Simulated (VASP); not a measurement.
Crystal: C.

```xyz
1
Lattice="1.6797 0.0000 0.0000 0.0000 1.6797 0.0000 0.0000 0.0000 2.0396" Properties=species:S:1:pos:R:3 pbc="T T T"
C     0.0000    0.0000    0.0000
```

The cell was generated, and may not be a known phase.

- Program: VASP 6.6.1
- Task: relaxation of cell and atoms
- Functional: PBE
- Potentials or basis: VASP PAW PBE potentials, release 64 (C)
- Cutoff: 600 eV
- k mesh: 10 × 10 × 8
- Occupations: gaussian, width 0.1 eV
- Spin: no spin polarisation

At the start: pressure 5.3 GPa; volume 5.75 Å³/atom.

Problem. How do energy, volume and symmetry change on relaxing?

Solution. Over 5 steps the energy falls by 12.2 meV/atom and the volume is 5.70 Å³/atom (-1.0 %); space group P4/mmm (No. 123, to 0.1 Å) before and after.

The path:
```tsv
step	energy change (eV)	largest force (eV/Å)	pressure (GPa)	volume (Å³)
1	0.0000	0.0000	5.34	5.75
2	-0.0049	0.0000	-11.25	5.91
3	-0.0082	0.0000	-4.76	5.85
4	-0.0118	0.0000	-1.22	5.74
5	-0.0122	0.0000	0.50	5.70
```

Final structure:
```xyz
1
Lattice="1.6995 0.0000 0.0000 0.0000 1.6995 0.0000 0.0000 0.0000 1.9732" Properties=species:S:1:pos:R:3 pbc="T T T"
C     0.0000    0.0000    0.0000
```

Caveat: the k points lie up to 0.40 Å⁻¹ apart in the final cell, too coarse for converged energies and pressures of a metal.

The PBE cell relaxation behind this took 10 s of wall time on one MPI rank of Intel Xeon 8481C. Launch command: `mpirun -np 1 vasp_std > vasp.out`. The host was shared, so the time is rough.
